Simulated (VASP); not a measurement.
# Si2Mo in VASP: a series of runs

Si2Mo is run at these levels: PBEsol; tasks: single point.

All numbers are computed with VASP 6.6.1; they aren't measurements. Logs are shortened: lines on timing, memory, paths and dates and some standing lists are left out, and cuts for length are marked.

### 1 The cell of the first run

Symmetry: I4/mmm, No. 139, tetragonal system. Conventional cell: a = 3.157 Å, b = 3.157 Å, c = 7.755 Å, α = 90.00°, β = 90.00°, γ = 90.00°. Within 3.4 Å of Si (site symmetry 4mm) lie 9 Si at 2.58 to 3.16 Å and 5 Mo at 2.58 Å. Mo (site symmetry 4/mmm) has 10 Si at 2.58 Å and 4 Mo at 3.16 Å within 3.4 Å.

### 2 Single point, PBEsol (12.88 Å³/atom)

Contents of INCAR:

```
SYSTEM = Si2Mo
PREC = Accurate
ENCUT = 520
EDIFF = 1E-7
ISMEAR = -1
SIGMA = 0.08
LREAL = .FALSE.
LASPH = .TRUE.
NELM = 60
ALGO = Normal
ISIF = 2
LWAVE = .FALSE.
LCHARG = .FALSE.
GGA = PS
NBANDS = 18
```

Contents of KPOINTS:

```
Automatic mesh
0
G
  16 16 16
  0 0 0
```

Contents of POSCAR:

```
Si2Mo
1.0
   -1.5783757276      1.5783757276      3.8773786233
    1.5783757276     -1.5783757276      3.8773786233
    1.5783757276      1.5783757276     -3.8773786233
Si Mo
2 1
Direct
    0.3330000000      0.3330000000      0.0000000000
    0.6670000000      0.6670000000      0.0000000000
    0.0000000000      0.0000000000      0.0000000000
```

Potentials or basis: VASP PAW PBE potentials, release 64 (Si, Mo_sv).

Started as:

```sh
$ cat potpaw_PBE.64/Si/POTCAR potpaw_PBE.64/Mo_sv/POTCAR > POTCAR
$ mpirun -np 1 vasp_std > vasp.out
```

OUTCAR:

```text
SYSTEM = Si2Mo
   PREC = Accurate
   ENCUT = 520
   EDIFF = 1E-7
   ISMEAR = -1
   LREAL = .FALSE.
   LASPH = .TRUE.
   NELM = 60
   ISIF = 2
   GGA = PS

 ion  position               nearest neighbor table
   1  0.333  0.333  0.000-   2 2.58   2 2.58   2 2.58   2 2.58   3 2.58   3 2.58   3 2.58   3 2.58
                             3 2.58   2 2.59
   2  0.667  0.667  0.000-   1 2.58   1 2.58   1 2.58   1 2.58   3 2.58   3 2.58   3 2.58   3 2.58
                             3 2.58   1 2.59
   3  0.000  0.000  0.000-   2 2.58   2 2.58   2 2.58   1 2.58   2 2.58   1 2.58   1 2.58   1 2.58
                             1 2.58   2 2.58

  LATTYP: Found a body centered tetragonal cell.
 ALAT       =     3.1567514552
 C/A-ratio  =     2.4565625000

  Lattice vectors:

 A1 = (  -1.5783757276,   1.5783757276,   3.8773786233)
 A2 = (   1.5783757276,  -1.5783757276,   3.8773786233)
 A3 = (   1.5783757276,   1.5783757276,  -3.8773786233)

Analysis of symmetry for initial positions (statically):
=====================================================================
 Subroutine PRICEL returns:
 Original cell was already a primitive cell.

 Routine SETGRP: Setting up the symmetry group for a
 body centered tetragonal supercell.

 Subroutine GETGRP returns: Found 16 space group operations
 (whereof 16 operations were pure point group operations)
 out of a pool of 16 trial point group operations.

The static configuration has the point symmetry D_4h.

Analysis of symmetry for dynamics (positions and initial velocities):
=====================================================================
 Subroutine PRICEL returns:
 Original cell was already a primitive cell.

 Routine SETGRP: Setting up the symmetry group for a
 body centered tetragonal supercell.

 Subroutine GETGRP returns: Found 16 space group operations
 (whereof 16 operations were pure point group operations)
 out of a pool of 16 trial point group operations.

The dynamic configuration has the point symmetry D_4h.

 Subroutine INISYM returns: Found 16 space group operations
 (whereof 16 operations are pure point group operations),
 and found     1 'primitive' translations

----------------------------------------------------------------------------------------

                                     Primitive cell

  volume of cell :      38.6384

  direct lattice vectors                    reciprocal lattice vectors
    -1.578375728  1.578375728  3.877378623     0.000000000  0.316781354  0.128953102
     1.578375728 -1.578375728  3.877378623     0.316781354  0.000000000  0.128953102
     1.578375728  1.578375728 -3.877378623     0.316781354  0.316781354  0.000000000

  length of vectors
     4.473992050  4.473992050  4.473992050     0.342022410  0.342022410  0.447996487

  position of ions in fractional coordinates (direct lattice)
     0.333000000  0.333000000  0.000000000
     0.667000000  0.667000000  0.000000000
     0.000000000  0.000000000  0.000000000

  ion indices of the primitive-cell ions
   primitive index   ion index
                 1           1
                 2           2
                 3           3

----------------------------------------------------------------------------------------

 KPOINTS: Automatic mesh

Automatic generation of k-mesh.
 Grid dimensions read from file:
 generate k-points for:   16   16   16

 Generating k-lattice:

  Cartesian coordinates                     Fractional coordinates (reciprocal lattice)
     0.000000000  0.019798835  0.008059569     0.062500000  0.000000000  0.000000000
     0.019798835  0.000000000  0.008059569     0.000000000  0.062500000  0.000000000
     0.019798835  0.019798835  0.000000000     0.000000000  0.000000000  0.062500000

  Length of vectors
     0.021376401  0.021376401  0.027999780

  Shift w.r.t. Gamma in fractional coordinates (k-lattice)
     0.000000000  0.000000000  0.000000000

 Subroutine IBZKPT returns following result:
 ===========================================

 Found    349 irreducible k-points:

 Following reciprocal coordinates:
            Coordinates               Weight
  0.000000  0.000000  0.000000      1.000000
  0.062500  0.000000  0.000000      8.000000
  0.125000  0.000000  0.000000      8.000000
  0.187500  0.000000  0.000000      8.000000
  0.250000  0.000000  0.000000      8.000000
  0.312500  0.000000 -0.000000      8.000000
[... 16 lines left out ...]
 -0.125000  0.062500 -0.000000     16.000000
 -0.062500  0.062500  0.000000      4.000000
 [... further k-points ...]
   k-points           NKPTS =    349   k-points in BZ     NKDIM =    349   number of bands    NBANDS=     18
   number of dos      NEDOS =    301   number of ions     NIONS =      3
   total plane-waves  NPLWV =  46656
   dimension x,y,z NGX =    36 NGY =   36 NGZ =   36
   dimension x,y,z NGXF=    72 NGYF=   72 NGZF=   72
   ions per type =               2   1
   NGX,Y,Z   is equivalent  to a cutoff of  13.38, 13.38, 13.38 a.u.
   NGXF,Y,Z  is equivalent  to a cutoff of  26.75, 26.75, 26.75 a.u.
 SYSTEM =  Si2Mo
   PREC   = accura    normal or accurate (medium, high low for compatibility)
   ISTART =      0    job   : 0-new  1-cont  2-samecut
   ICHARG =      2    charge: 1-file 2-atom 10-const
   ISPIN  =      1    spin polarized calculation?
   LNONCOLLINEAR =      F non collinear calculations
   LSORBIT =      F    spin-orbit coupling
   LASPH  =      T    aspherical Exc in radial PAW
   ENCUT  =  520.0 eV  38.22 Ry    6.18 a.u.   8.32  8.32  8.32*2*pi/ulx,y,z
   NELM   =     60;   NELMIN=  2; NELMDL= -5     # of ELM steps
   EDIFF  = 0.1E-06   stopping-criterion for ELM
   LREAL  =      F    real-space projection
   EDIFFG = 0.1E-05   stopping-criterion for IOM
   NSW    =      0    number of steps for IOM
   IBRION =     -1    ionic relax: 0-MD 1-quasi-New 2-CG
   NFREE  =      0    steps in history (QN), initial steepest desc. (CG)
   ISIF   =      2    stress and relaxation
   ISYM   =      2    0-nonsym 1-usesym 2-fastsym
   POTIM  = 0.5000    time-step for ionic-motion
   TEBEG  =    0.0;   TEEND  =   0.0 temperature during run
   PSTRESS=    0.0 pullay stress
   NELECT =      22.0000    total number of electrons
   NUPDOWN=      -1.0000    fix difference up-down
   EMIN   =  10.00;   EMAX   =-10.00  energy-range for DOS
   EFERMI =   0.00;   METHOD = LEGACY
   ISMEAR =    -1;   SIGMA  =   0.08  broadening in eV -4-tet -1-fermi 0-gaus
   EFERMI_NEDOS =   21; number of points for ismear=-14 and -15
   IALGO  =     38    algorithm
   IMIX   =      4    mixing-type and parameters
     AMIX     =   0.40;   BMIX     =  1.00
     AMIX_MAG =   1.60;   BMIX_MAG =  1.00
  volume/ion in A,a.u.               =      12.88        86.91
  Fermi-wavevector in a.u.,A,eV,Ry     =   1.356884  2.564139 25.050152  1.841134
  Thomas-Fermi vector in A             =   2.483849
   LORBIT       =      0    0 simple, 1 ext, 2 COOP (PROOUT), +10 PAW based schemes
   GGA     = PS    functional components
   LHFCALC =     F    Hartree Fock is set to
   AEXX    =    0.0000 exact exchange contribution
   IVDW    =     0    specifies the selected vdW correction
   LEPSILON=     F    determine dielectric tensor
   LRPA    =     F    only Hartree local field effects (RPA)
 non-spin polarized calculation
  energy-cutoff  :      520.00
  volume of cell :       38.64
 maximum number of plane-waves:      1057
 NGX is ok and might be reduce to    36

 number of electron      22.0000000 magnetization

 Free energy of the ion-electron system (eV)
  ---------------------------------------------------
  ext. energy  EPLUGINS =         0.00000000
  ---------------------------------------------------
  free energy    TOTEN  =       -25.05123034 eV

  energy without entropy =      -25.04548517  energy(sigma->0) =      -25.04835775

 E-fermi :  12.7939     XC(G=0): -12.7049

 val. band max:       12.7909588495   @ k =  -0.3125  -0.3125   0.2500
 cond. band min:      12.8080086653   @ k =  -0.1875  -0.1875   0.1250
 fundamental gap:      0.0170498158
 Fermi energy:        12.7938679406

 k-point     1 :       0.0000    0.0000    0.0000
  band No.  band energies     occupation
      1     -47.7789      2.00000
      2     -22.0054      2.00000
      3     -21.8801      2.00000
      4     -21.8801      2.00000
      5      -0.9692      2.00000
      6       6.1925      2.00000
[... 10 lines left out ...]
     17      18.0987      0.00000
     18      18.0987      0.00000

 k-point     2 :       0.0625    0.0000    0.0000
  band No.  band energies     occupation
      1     -47.7780      2.00000
      2     -22.0046      2.00000
      3     -21.8919      2.00000
      4     -21.8790      2.00000
      5      -0.8953      2.00000
      6       6.2046      2.00000
[... 10 lines left out ...]
     17      18.1560      0.00000
     18      18.5461      0.00000

 k-point     3 :       0.1250    0.0000    0.0000
  band No.  band energies     occupation
      1     -47.7756      2.00000
      2     -22.0021      2.00000
      3     -21.9253      2.00000
      4     -21.8759      2.00000
      5      -0.6760      2.00000
      6       6.2222      2.00000
[... 10 lines left out ...]
     17      18.4767      0.00000
     18      19.4913      0.00000

 k-point     4 :       0.1875    0.0000    0.0000
  band No.  band energies     occupation
      1     -47.7719      2.00000
      2     -21.9986      2.00000
      3     -21.9748      2.00000
      4     -21.8713      2.00000
      5      -0.3181      2.00000
      6       6.1708      2.00000
[... 375 lines left out ...]
      4     -21.8827      2.00000
      5      -0.3095      2.00000
      6       6.4508      2.00000
[... 10 lines left out ...]
     17      18.8911      0.00000
     18      20.7051      0.00000

 k-point    23 :      -0.1250    0.0625   -0.0000
  band No.  band energies     occupation
      1     -47.7747      2.00000
      2     -22.0001      2.00000
      3     -21.9241      2.00000
      4     -21.8874      2.00000
      5      -0.6462      2.00000
      6       6.4178      2.00000
[... 10 lines left out ...]
     17      18.4736      0.00000
     18      19.5212      0.00000

 k-point    24 :      -0.0625    0.0625    0.0000
  band No.  band energies     occupation
      1     -47.7772      2.00000
      2     -22.0031      2.00000
      3     -21.8916      2.00000
      4     -21.8898      2.00000
      5      -0.8434      2.00000
      6       6.3072      2.00000
[... 10 lines left out ...]
     17      18.3090      0.00000
     18      18.6809      0.00000

 [... further k-points ...]

------------------------ aborting loop because EDIFF is reached ----------------------------------------

  FORCE on cell =-STRESS in cart. coord.  units (eV):
  Direction    XX          YY          ZZ          XY          YZ          ZX
  --------------------------------------------------------------------------------------
  -------------------------------------------------------------------------------------
  Total        1.7151382      1.7151382      1.7214814      0.0000000     -0.0000000     -0.0000000
  in kB       71.1198305     71.1198305     71.3828582      0.0000000     -0.0000000     -0.0000000
  external PRESSURE =      71.2075064 kB  Pullay stress =       0.0000000 kB

 VOLUME and BASIS-vectors are now :
 -----------------------------------------------------------------------------
  energy-cutoff  :      520.00
  volume of cell :       38.64
      direct lattice vectors                 reciprocal lattice vectors
    -1.578375728  1.578375728  3.877378623     0.000000000  0.316781354  0.128953102
     1.578375728 -1.578375728  3.877378623     0.316781354  0.000000000  0.128953102
     1.578375728  1.578375728 -3.877378623     0.316781354  0.316781354  0.000000000

 POSITION                                       TOTAL-FORCE (eV/Angst)
 -----------------------------------------------------------------------------------
      0.00000      0.00000      2.58233         0.000000      0.000000      0.258928
      0.00000      0.00000      5.17242        -0.000000     -0.000000     -0.258928
      0.00000      0.00000      0.00000         0.000000      0.000000      0.000000
 -----------------------------------------------------------------------------------
    total drift:                                0.000000      0.000000     -0.000000

  FREE ENERGIE OF THE ION-ELECTRON SYSTEM (eV)
  ---------------------------------------------------
  free  energy   TOTEN  =       -25.0512303395 eV

  energy  without entropy=      -25.0454851702  energy(sigma->0) =      -25.04835775
```

It took 3.6 min on 1 thread of AMD EPYC 9R45 (Zen 5), shared host; peak memory 0.34 GiB.

Results:

| Item | Value |
| --- | --- |
| Free energy | -25.0512 eV |
| Pressure | 7.1 GPa |
| Largest force | 0.259 eV/Å |
| Band gap on the k mesh | zero (bands 11 and 12 overlap by 1.07 eV) |

Forces on the atoms (eV/Å):
```
Si   0.000  0.000  0.259
Si   0.000  0.000 -0.259
Mo   0.000  0.000  0.000
```

Caveat: the cell stands under pressure; the PAW data sets were made with another functional, which shifts forces and pressure a little.

### 3 Single point, PBEsol (13.28 Å³/atom)

This run uses another cell than the first one, of 13.28 Å³/atom.

Contents of INCAR:

```
SYSTEM = Si2Mo
PREC = Accurate
ENCUT = 520
EDIFF = 1E-6
ISMEAR = -1
SIGMA = 0.08
LREAL = .False.
LASPH = .True.
NELM = 60
ALGO = Normal
ISIF = 2
LWAVE = .False.
LCHARG = .False.
GGA = PS
NBANDS = 18
```

Contents of KPOINTS:

```
regular mesh
0
Gamma
  16 16 16
  0 0 0
```

Contents of POSCAR:

```
Si2Mo
1.0
   -1.5946487895      1.5946487895      3.9173544169
    1.5946487895     -1.5946487895      3.9173544169
    1.5946487895      1.5946487895     -3.9173544169
Si Mo
2 1
Direct
    0.3330000000      0.3330000000      0.0000000000
    0.6670000000      0.6670000000      0.0000000000
    0.0000000000      0.0000000000      0.0000000000
```

Potentials or basis: VASP PAW PBE potentials, release 64 (Si, Mo_sv).

Started as:

```sh
$ cat potpaw_PBE.64/Si/POTCAR potpaw_PBE.64/Mo_sv/POTCAR > POTCAR
$ mpirun -np 1 vasp_std > vasp.out
```

It took 3.1 min on 1 thread of AMD EPYC 9R45 (Zen 5), shared host; peak memory 0.35 GiB.

It converged, with:

| Item | Value |
| --- | --- |
| Free energy | -25.0769 eV |
| Pressure | -0.2 GPa |
| Largest force | 0.307 eV/Å |
| Band gap on the k mesh | zero (bands 11 and 12 overlap by 1.04 eV) |

Forces in eV/Å, atoms in the order of the input:
```
Si   0.000  0.000  0.307
Si   0.000  0.000 -0.307
Mo   0.000  0.000  0.000
```

Stress tensor (GPa, compression positive):
```
 0.14  0.00  0.00
 0.00  0.14  0.00
 0.00  0.00 -0.80
```

Levels at points of the mesh, in eV from the Fermi level:
| k point | band 8 | band 9 | band 10 | band 11 | band 12 | band 13 | band 14 | band 15 |
| --- | --- | --- | --- | --- | --- | --- | --- | --- |
| (0.00, 0.00, 0.00) | -3.09 | -2.68 | -2.68 | 0.43 | 3.06 | 3.16 | 3.68 | 3.68 |
| (0.50, 0.00, 0.00) | -4.49 | -2.66 | -2.53 | -0.52 | 2.30 | 3.06 | 4.13 | 4.29 |
| (0.50, 0.50, 0.00) | -5.24 | -4.53 | -3.10 | -1.13 | 2.36 | 2.77 | 3.07 | 3.30 |
| (0.50, 0.50, 0.50) | -2.32 | -0.59 | -0.59 | -0.51 | -0.51 | 0.57 | 4.68 | 5.29 |

Caveat: the PAW data sets were made with another functional, which shifts forces and pressure a little.

(Part 1 of 2 ends here.)
